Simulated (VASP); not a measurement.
# RuAuC4N4 (P-43m) in VASP: further runs

Runs on RuAuC4N4. Level: PBE. Tasks: single point.

Everything below comes from runs of VASP 6.6.1. Logs are shortened: lines on timing, memory, paths and dates and some standing lists are left out, and cuts for length are marked.

## Step 1: The cell of the first run

Symmetry: P-43m, No. 215, cubic system. The conventional cell has a = 5.858 Å, b = 5.858 Å, c = 5.858 Å, α = 90.00°, β = 90.00°, γ = 90.00°. Within 2.5 Å of Ru (site symmetry -43m) lie 4 C at 1.90 Å. Within 1.6 Å of C (site symmetry 3m) lie 1 N at 1.17 Å. Within 2.7 Å of Au (site symmetry -43m) lie 4 N at 2.01 Å. Within 1.6 Å of N (site symmetry 3m) lie 1 C at 1.17 Å.

## Step 2: Single point, PBE, collinear spin, ferromagnetic start

Contents of INCAR:

```
SYSTEM = RuAuC4N4
PREC = Accurate
ENCUT = 520
EDIFF = 1E-7
ISMEAR = 0
SIGMA = 0.1
LREAL = .FALSE.
LASPH = .TRUE.
NELM = 150
ALGO = Normal
ISIF = 2
LWAVE = .FALSE.
LCHARG = .FALSE.
ISPIN = 2
MAGMOM = 1 0 0 0 0 0 0 0 0 0
LORBIT = 11
LMAXMIX = 4
GGA = PE
NBANDS = 46
```

Contents of KPOINTS:

```
regular mesh
0
G
  4 4 4
  0 0 0
```

Contents of POSCAR:

```
RuAuC4N4
1.0
    5.8583731800      0.0000000000      0.0000000000
    0.0000000000      5.8583731800      0.0000000000
    0.0000000000      0.0000000000      5.8583731800
Ru C Au N
1 4 1 4
Direct
    0.0000000000      0.0000000000      0.0000000000
    0.1868532600      0.1868532600      0.1868532600
    0.1868532600      0.8131467400      0.8131467400
    0.8131467400      0.1868532600      0.8131467400
    0.8131467400      0.8131467400      0.1868532600
    0.5000000000      0.5000000000      0.5000000000
    0.3021582700      0.3021582700      0.3021582700
    0.3021582700      0.6978417300      0.6978417300
    0.6978417300      0.3021582700      0.6978417300
    0.6978417300      0.6978417300      0.3021582700
```

Potentials or basis: VASP PAW PBE potentials, release 64 (Ru_pv, C, Au, N).

Launch:

```
> cat potpaw_PBE.64/Ru_pv/POTCAR potpaw_PBE.64/C/POTCAR potpaw_PBE.64/Au/POTCAR potpaw_PBE.64/N/POTCAR > POTCAR
> mpirun -np 1 vasp_std > vasp.out
```

OUTCAR:

```text
SYSTEM = RuAuC4N4
   PREC = Accurate
   ENCUT = 520
   EDIFF = 1E-7
   ISMEAR = 0
   LREAL = .FALSE.
   LASPH = .TRUE.
   NELM = 150
   ISIF = 2
   ISPIN = 2
   LORBIT = 11
   GGA = PE

 ion  position               nearest neighbor table
   1  0.000  0.000  0.000-   2 1.90   3 1.90   4 1.90   5 1.90
   2  0.187  0.187  0.187-   7 1.17   1 1.90
   3  0.187  0.813  0.813-   8 1.17   1 1.90
   4  0.813  0.187  0.813-   9 1.17   1 1.90
   5  0.813  0.813  0.187-  10 1.17   1 1.90
   6  0.500  0.500  0.500-   7 2.01   8 2.01   9 2.01  10 2.01
   7  0.302  0.302  0.302-   2 1.17   6 2.01
   8  0.302  0.698  0.698-   3 1.17   6 2.01
   9  0.698  0.302  0.698-   4 1.17   6 2.01
  10  0.698  0.698  0.302-   5 1.17   6 2.01

  LATTYP: Found a simple cubic cell.
 ALAT       =     5.8583731800

  Lattice vectors:

 A1 = (   5.8583731800,   0.0000000000,   0.0000000000)
 A2 = (   0.0000000000,   5.8583731800,   0.0000000000)
 A3 = (   0.0000000000,   0.0000000000,   5.8583731800)

Analysis of symmetry for initial positions (statically):
=====================================================================
 Subroutine PRICEL returns:
 Original cell was already a primitive cell.

 Routine SETGRP: Setting up the symmetry group for a
 simple cubic supercell.

 Subroutine GETGRP returns: Found 24 space group operations
 (whereof 24 operations were pure point group operations)
 out of a pool of 48 trial point group operations.

The static configuration has the point symmetry T_d .

Analysis of symmetry for dynamics (positions and initial velocities):
=====================================================================
 Subroutine PRICEL returns:
 Original cell was already a primitive cell.

 Routine SETGRP: Setting up the symmetry group for a
 simple cubic supercell.

 Subroutine GETGRP returns: Found 24 space group operations
 (whereof 24 operations were pure point group operations)
 out of a pool of 48 trial point group operations.

The dynamic configuration has the point symmetry T_d .

Analysis of structural, dynamic, and magnetic symmetry:
=====================================================================
 Subroutine PRICEL returns:
 Original cell was already a primitive cell.

 Routine SETGRP: Setting up the symmetry group for a
 simple cubic supercell.

 Subroutine GETGRP returns: Found 24 space group operations
 (whereof 24 operations were pure point group operations)
 out of a pool of 48 trial point group operations.

The overall configuration has the point symmetry T_d .

[... 149 lines left out ...]

 val. band max:        0.2980683200   @ k =   0.2500   0.2500   0.2500
 cond. band min:       0.3119161676   @ k =   0.5000   0.5000   0.2500
 fundamental gap:      0.0138478476
 Fermi energy:         0.3115497067

 spin component 1

 k-point     1 :       0.0000    0.0000    0.0000
  band No.  band energies     occupation
      1     -43.5544      1.00000
      2     -43.5544      1.00000
      3     -43.5544      1.00000
      4     -18.0977      1.00000
      5     -17.9624      1.00000
      6     -17.9624      1.00000
[... 439 lines left out ...]
     41       5.7944      0.00000
     42       6.1247      0.00000
 Fermi energy:         0.3115497067

 spin component 2

 k-point     1 :       0.0000    0.0000    0.0000
  band No.  band energies     occupation
      1     -43.2091      1.00000
      2     -43.2091      1.00000
      3     -43.2091      1.00000
      4     -18.0334      1.00000
      5     -17.8983      1.00000
      6     -17.8983      1.00000
[... 439 lines left out ...]
     41       5.8991      0.00000
     42       6.1681      0.00000
 [bands above 42 left out]

------------------------ aborting loop because EDIFF is reached ----------------------------------------

  FORCE on cell =-STRESS in cart. coord.  units (eV):
  Direction    XX          YY          ZZ          XY          YZ          ZX
  --------------------------------------------------------------------------------------
  -------------------------------------------------------------------------------------
  Total        9.1205618      9.1205618      9.1205618     -0.0000000      0.0000000      0.0000000
  in kB       72.6776828     72.6776828     72.6776828     -0.0000000      0.0000000      0.0000000
  external PRESSURE =      72.6776828 kB  Pullay stress =       0.0000000 kB

 VOLUME and BASIS-vectors are now :
 -----------------------------------------------------------------------------
  energy-cutoff  :      520.00
  volume of cell :      201.06
      direct lattice vectors                 reciprocal lattice vectors
     5.858373180  0.000000000  0.000000000     0.170695852  0.000000000  0.000000000
     0.000000000  5.858373180  0.000000000     0.000000000  0.170695852  0.000000000
     0.000000000  0.000000000  5.858373180     0.000000000  0.000000000  0.170695852

 POSITION                                       TOTAL-FORCE (eV/Angst)
 -----------------------------------------------------------------------------------
      0.00000      0.00000      0.00000         0.000000     -0.000000     -0.000000
      1.09466      1.09466      1.09466        -0.415157     -0.415157     -0.415157
      1.09466      4.76372      4.76372        -0.415157      0.415157      0.415157
      4.76372      1.09466      4.76372         0.415157     -0.415157      0.415157
      4.76372      4.76372      1.09466         0.415157      0.415157     -0.415157
      2.92919      2.92919      2.92919         0.000000     -0.000000     -0.000000
      1.77016      1.77016      1.77016        -0.034665     -0.034665     -0.034665
      1.77016      4.08822      4.08822        -0.034665      0.034665      0.034665
      4.08822      1.77016      4.08822         0.034665     -0.034665      0.034665
      4.08822      4.08822      1.77016         0.034665      0.034665     -0.034665
 -----------------------------------------------------------------------------------
    total drift:                                0.000000      0.000000      0.000000

  FREE ENERGIE OF THE ION-ELECTRON SYSTEM (eV)
  ---------------------------------------------------
  free  energy   TOTEN  =       -74.1726959655 eV

  energy  without entropy=      -74.1301750998  energy(sigma->0) =      -74.15143553

 total charge

# of ion       s       p       d       tot
------------------------------------------
    1        0.471   6.388   6.138  12.997
    2        0.952   1.679   0.000   2.631
    3        0.952   1.679   0.000   2.631
    4        0.952   1.679   0.000   2.631
    5        0.952   1.679   0.000   2.631
    6        0.499   0.637   8.681   9.816
    7        1.302   2.569   0.000   3.870
    8        1.302   2.569   0.000   3.870
    9        1.302   2.569   0.000   3.870
   10        1.302   2.569   0.000   3.870
--------------------------------------------------
tot          9.985  24.016  14.818  48.819

 magnetization (x)

# of ion       s       p       d       tot
------------------------------------------
    1        0.002   0.068   0.378   0.447
    2        0.007   0.001   0.000   0.008
    3        0.007   0.001   0.000   0.008
    4        0.007   0.001   0.000   0.008
    5        0.007   0.001   0.000   0.008
    6        0.001  -0.003   0.001  -0.001
    7        0.004   0.042   0.000   0.046
    8        0.004   0.042   0.000   0.046
    9        0.004   0.042   0.000   0.046
   10        0.004   0.042   0.000   0.046
--------------------------------------------------
tot          0.046   0.237   0.378   0.661
```

OSZICAR:

```text
N       E                     dE             d eps       ncg     rms          rms(c)
DAV:   1     0.376850959444E+03    0.37685E+03   -0.30346E+04  2048   0.117E+03
DAV:   2    -0.541914849155E+02   -0.43104E+03   -0.41353E+03  2252   0.288E+02
DAV:   3    -0.866769496477E+02   -0.32485E+02   -0.31638E+02  2216   0.766E+01
[... 10 lines left out ...]
DAV:  14    -0.741726590335E+02   -0.52911E-04   -0.42878E-04  2176   0.110E-01    0.372E-02
DAV:  15    -0.741726921319E+02   -0.33098E-04   -0.35810E-05  1988   0.346E-02    0.221E-02
DAV:  16    -0.741726944456E+02   -0.23138E-05   -0.18519E-05  2200   0.238E-02    0.784E-03
DAV:  17    -0.741726959257E+02   -0.14800E-05   -0.37903E-06  2292   0.960E-03    0.366E-03
DAV:  18    -0.741726960533E+02   -0.12769E-06   -0.38030E-07  1986   0.319E-03    0.200E-03
DAV:  19    -0.741726959655E+02    0.87820E-07   -0.19100E-07  1610   0.240E-03
   1 F= -.74172696E+02 E0= -.74151436E+02  d E =-.425209E-01  mag=     0.9957
```

stdout:

```text
POSCAR found type information on POSCAR RuC AuN
 POSCAR found :  4 types and      10 ions
 scaLAPACK will be used
 LDA part: xc-table for (Slater+PW92), standard interpolation
 POSCAR, INCAR and KPOINTS ok, starting setup
 FFT: planning ... GRIDC
 FFT: planning ... GRID_SOFT
 FFT: planning ... GRID
 WAVECAR not read
 entering main loop
```

It used 330 s of CPU time on 1 thread of Intel Xeon 8481C, with other jobs on the host.

Results:

* Free energy: -74.1727 eV
* Pressure: 7.3 GPa
* Largest force: 0.719 eV/Å
* Band gap on the k mesh: zero (filled and empty bands overlap)
* Net moment: 1.00 μB per cell
* Site moments: Ru +0.45; C +0.01; Au -0.00; N +0.05 μB
* Valence electrons inside the program's atomic spheres: Ru 13.00; C 2.63; Au 9.82; N 3.87

Forces on the atoms (eV/Å):
```
Ru   0.000  0.000  0.000
C   -0.415 -0.415 -0.415
C   -0.415  0.415  0.415
C    0.415 -0.415  0.415
C    0.415  0.415 -0.415
Au   0.000  0.000  0.000
N   -0.035 -0.035 -0.035
N   -0.035  0.035  0.035
N    0.035 -0.035  0.035
N    0.035  0.035 -0.035
```

Levels at points of the mesh, in eV from the Fermi level:
Spin up:
```tsv
k point	band 27	band 28	band 29	band 30	band 31	band 32	band 33	band 34	band 35	band 36
(0.00, 0.00, 0.00)	-1.48	-1.45	-1.45	-1.45	-0.19	-0.19	-0.19	4.53	4.53	4.53
(0.50, 0.00, 0.00)	-2.01	-1.68	-1.68	-0.82	0.05	0.29	0.29	4.25	4.25	4.78
(0.50, 0.50, 0.00)	-2.01	-1.56	-1.56	-0.83	0.11	0.19	0.19	4.36	4.36	4.65
(0.50, 0.50, 0.50)	-1.38	-1.33	-1.33	-1.33	-0.11	-0.11	-0.11	4.42	4.42	4.42
```
Spin down:
| k point | band 26 | band 27 | band 28 | band 29 | band 30 | band 31 | band 32 | band 33 | band 34 | band 35 |
| --- | --- | --- | --- | --- | --- | --- | --- | --- | --- | --- |
| (0.00, 0.00, 0.00) | -1.41 | -1.41 | -1.41 | -1.35 | -1.35 | 0.12 | 0.12 | 0.12 | 4.60 | 4.64 |
| (0.50, 0.00, 0.00) | -2.57 | -1.84 | -1.60 | -1.60 | -0.76 | 0.37 | 0.57 | 0.57 | 4.35 | 4.35 |
| (0.50, 0.50, 0.00) | -2.51 | -1.84 | -1.49 | -1.49 | -0.77 | 0.43 | 0.48 | 0.48 | 4.45 | 4.45 |
| (0.50, 0.50, 0.50) | -1.31 | -1.31 | -1.31 | -1.25 | -1.25 | 0.21 | 0.21 | 0.21 | 4.53 | 4.53 |

Caveat: the cell stands under pressure; spin-orbit coupling is left out, which moves the levels of the heavy elements.

## Step 3: Single point, PBE, collinear spin, ferromagnetic start

This run uses another cell than the first one, of 22.59 Å³/atom.

Contents of INCAR:

```
SYSTEM = RuAuC4N4
  ALGO = Normal
  EDIFF = 1E-6
  ENCUT = 520
  GGA = PE
  ISIF = 2
  ISMEAR = 0
  ISPIN = 2
  LASPH = .TRUE.
  LCHARG = .FALSE.
  LMAXMIX = 4
  LORBIT = 11
  LREAL = .FALSE.
  LWAVE = .FALSE.
  MAGMOM = 1 0 0 0 0 0 0 0 0 0
  NBANDS = 46
  NELM = 150
  PREC = Accurate
  SIGMA = 0.1
```

Contents of KPOINTS:

```
k-points
0
G
  4 4 4
  0 0 0
```

Contents of POSCAR:

```
RuAuC4N4
1.0
    6.0899460330      0.0000000000      0.0000000000
    0.0000000000      6.0899460330      0.0000000000
    0.0000000000      0.0000000000      6.0899460330
Ru C Au N
1 4 1 4
Direct
    0.0000000000      0.0000000000      0.0000000000
    0.1840868503      0.1840868503      0.1840868503
    0.1840868503      0.8159131497      0.8159131497
    0.8159131497      0.1840868503      0.8159131497
    0.8159131497      0.8159131497      0.1840868503
    0.5000000000      0.5000000000      0.5000000000
    0.2957495904      0.2957495904      0.2957495904
    0.2957495904      0.7042504096      0.7042504096
    0.7042504096      0.2957495904      0.7042504096
    0.7042504096      0.7042504096      0.2957495904
```

Potentials or basis: VASP PAW PBE potentials, release 64 (Ru_pv, C, Au, N).

Launch:

```
> cat potpaw_PBE.64/Ru_pv/POTCAR potpaw_PBE.64/C/POTCAR potpaw_PBE.64/Au/POTCAR potpaw_PBE.64/N/POTCAR > POTCAR
> mpirun -np 1 vasp_std > vasp.out
```

OUTCAR:

```text
SYSTEM = RuAuC4N4
   EDIFF = 1E-6
   ENCUT = 520
   GGA = PE
   ISIF = 2
   ISMEAR = 0
   ISPIN = 2
   LASPH = .TRUE.
   LORBIT = 11
   LREAL = .FALSE.
   NELM = 150
   PREC = Accurate

 ion  position               nearest neighbor table
   1  0.000  0.000  0.000-   2 1.94   3 1.94   4 1.94   5 1.94
   2  0.184  0.184  0.184-   7 1.18   1 1.94
   3  0.184  0.816  0.816-   8 1.18   1 1.94
   4  0.816  0.184  0.816-   9 1.18   1 1.94
   5  0.816  0.816  0.184-  10 1.18   1 1.94
   6  0.500  0.500  0.500-   7 2.15   8 2.15   9 2.15  10 2.15
   7  0.296  0.296  0.296-   2 1.18   6 2.15
   8  0.296  0.704  0.704-   3 1.18   6 2.15
   9  0.704  0.296  0.704-   4 1.18   6 2.15
  10  0.704  0.704  0.296-   5 1.18   6 2.15

  LATTYP: Found a simple cubic cell.
 ALAT       =     6.0899460330

  Lattice vectors:

 A1 = (   6.0899460330,   0.0000000000,   0.0000000000)
 A2 = (   0.0000000000,   6.0899460330,   0.0000000000)
 A3 = (   0.0000000000,   0.0000000000,   6.0899460330)

[... 1115 lines left out ...]
  energy-cutoff  :      520.00
  volume of cell :      225.86
      direct lattice vectors                 reciprocal lattice vectors
     6.089946033  0.000000000  0.000000000     0.164205068  0.000000000  0.000000000
     0.000000000  6.089946033  0.000000000     0.000000000  0.164205068  0.000000000
     0.000000000  0.000000000  6.089946033     0.000000000  0.000000000  0.164205068

 POSITION                                       TOTAL-FORCE (eV/Angst)
 -----------------------------------------------------------------------------------
      0.00000      0.00000      0.00000         0.000000      0.000000     -0.000000
      1.12108      1.12108      1.12108        -0.189770     -0.189770     -0.189770
      1.12108      4.96887      4.96887        -0.189770      0.189770      0.189770
      4.96887      1.12108      4.96887         0.189770     -0.189770      0.189770
      4.96887      4.96887      1.12108         0.189770      0.189770     -0.189770
      3.04497      3.04497      3.04497         0.000000      0.000000     -0.000000
      1.80110      1.80110      1.80110         0.194836      0.194836      0.194836
      1.80110      4.28885      4.28885         0.194836     -0.194836     -0.194836
      4.28885      1.80110      4.28885        -0.194836      0.194836     -0.194836
      4.28885      4.28885      1.80110        -0.194836     -0.194836      0.194836
 -----------------------------------------------------------------------------------
    total drift:                                0.000000      0.000000     -0.000000

  FREE ENERGIE OF THE ION-ELECTRON SYSTEM (eV)
  ---------------------------------------------------
  free  energy   TOTEN  =       -74.7015044622 eV

  energy  without entropy=      -74.6569450769  energy(sigma->0) =      -74.67922477

 total charge

# of ion       s       p       d       tot
------------------------------------------
    1        0.437   6.336   6.055  12.828
    2        0.947   1.652   0.000   2.599
    3        0.947   1.652   0.000   2.599
    4        0.947   1.652   0.000   2.599
    5        0.947   1.652   0.000   2.599
    6        0.389   0.392   8.756   9.537
    7        1.302   2.523   0.000   3.826
    8        1.302   2.523   0.000   3.826
    9        1.302   2.523   0.000   3.826
   10        1.302   2.523   0.000   3.826
--------------------------------------------------
tot          9.822  23.428  14.811  48.062

 magnetization (x)

# of ion       s       p       d       tot
------------------------------------------
    1        0.002   0.061   0.434   0.497
    2        0.007   0.001   0.000   0.008
    3        0.007   0.001   0.000   0.008
    4        0.007   0.001   0.000   0.008
    5        0.007   0.001   0.000   0.008
    6        0.003  -0.001  -0.015  -0.014
    7        0.003   0.037   0.000   0.040
    8        0.003   0.037   0.000   0.040
    9        0.003   0.037   0.000   0.040
   10        0.003   0.037   0.000   0.040
--------------------------------------------------
tot          0.047   0.210   0.419   0.676
```

OSZICAR:

```text
N       E                     dE             d eps       ncg     rms          rms(c)
DAV:   1     0.368791845549E+03    0.36879E+03   -0.29619E+04  2072   0.115E+03
DAV:   2    -0.519041711696E+02   -0.42070E+03   -0.40464E+03  2306   0.279E+02
DAV:   3    -0.857861833684E+02   -0.33882E+02   -0.33032E+02  2228   0.761E+01
DAV:   4    -0.865082094025E+02   -0.72203E+00   -0.71902E+00  2004   0.124E+01
DAV:   5    -0.865266820709E+02   -0.18473E-01   -0.18467E-01  2550   0.170E+00    0.344E+01
DAV:   6    -0.785302488388E+02    0.79964E+01   -0.75840E+01  2120   0.459E+01    0.308E+01
DAV:   7    -0.753289775437E+02    0.32013E+01   -0.12365E+01  1894   0.259E+01    0.140E+01
DAV:   8    -0.751359868046E+02    0.19299E+00   -0.48527E+00  1996   0.164E+01    0.855E+00
DAV:   9    -0.747743320364E+02    0.36165E+00   -0.33284E+00  2032   0.107E+01    0.351E+00
DAV:  10    -0.747024790300E+02    0.71853E-01   -0.24222E-01  2098   0.369E+00    0.152E+00
DAV:  11    -0.747014782172E+02    0.10008E-02   -0.33967E-02  2104   0.106E+00    0.395E-01
DAV:  12    -0.747013193161E+02    0.15890E-03   -0.30243E-03  2238   0.311E-01    0.179E-01
DAV:  13    -0.747014078688E+02   -0.88553E-04   -0.10577E-03  2084   0.190E-01    0.899E-02
DAV:  14    -0.747014953802E+02   -0.87511E-04   -0.29820E-04  2022   0.103E-01    0.316E-02
DAV:  15    -0.747015000614E+02   -0.46812E-05   -0.33085E-05  2094   0.373E-02    0.155E-02
DAV:  16    -0.747015027847E+02   -0.27233E-05   -0.11281E-05  2126   0.163E-02    0.810E-03
DAV:  17    -0.747015043733E+02   -0.15886E-05   -0.16651E-06  1448   0.691E-03    0.334E-03
DAV:  18    -0.747015044622E+02   -0.88905E-07   -0.42856E-07  1284   0.432E-03
   1 F= -.74701504E+02 E0= -.74679225E+02  d E =-.445594E-01  mag=     0.9989
```

It took 8.1 min on 1 thread of Intel Xeon 8481C, shared host; peak memory 0.51 GiB.

Results:

```yaml
Free_energy: -74.7015 eV
Pressure: 0.2 GPa
Largest_force: 0.337 eV/Å
Band_gap_on_the_k_mesh: zero (filled and empty bands overlap)
Net_moment: 1.00 μB per cell
Site_moments: Ru +0.50; C +0.01; Au -0.01; N +0.04 μB
Valence_electrons_inside_the_program's_atomic_spheres: Ru 12.83; C 2.60; Au 9.54; N 3.83
```

Forces in eV/Å, atoms in the order of the input:
```
Ru   0.000  0.000  0.000
C   -0.190 -0.190 -0.190
C   -0.190  0.190  0.190
C    0.190 -0.190  0.190
C    0.190  0.190 -0.190
Au   0.000  0.000  0.000
N    0.195  0.195  0.195
N    0.195 -0.195 -0.195
N   -0.195  0.195 -0.195
N   -0.195 -0.195  0.195
```

Levels at points of the mesh, in eV from the Fermi level:
Spin up:
```tsv
k point	band 27	band 28	band 29	band 30	band 31	band 32	band 33	band 34	band 35	band 36
(0.00, 0.00, 0.00)	-1.40	-1.29	-1.29	-1.29	-0.19	-0.19	-0.19	4.29	4.68	4.68
(0.50, 0.00, 0.00)	-1.84	-1.51	-1.51	-0.91	0.01	0.23	0.23	4.29	4.29	4.60
(0.50, 0.50, 0.00)	-1.82	-1.43	-1.43	-0.91	0.06	0.17	0.17	4.33	4.40	4.40
(0.50, 0.50, 0.50)	-1.33	-1.22	-1.22	-1.22	-0.10	-0.10	-0.10	4.58	4.58	4.58
```
Spin down:
```csv
k point,band 28,band 29,band 30,band 31,band 32,band 33
"(0.00, 0.00, 0.00)",-1.28,-1.27,-1.27,0.16,0.16,0.16
"(0.50, 0.00, 0.00)",-1.45,-1.45,-0.86,0.35,0.54,0.54
"(0.50, 0.50, 0.00)",-1.37,-1.37,-0.86,0.41,0.49,0.49
"(0.50, 0.50, 0.50)",-1.21,-1.21,-1.20,0.26,0.26,0.26
```

Caveat: spin-orbit coupling is left out, which moves the levels of the heavy elements.
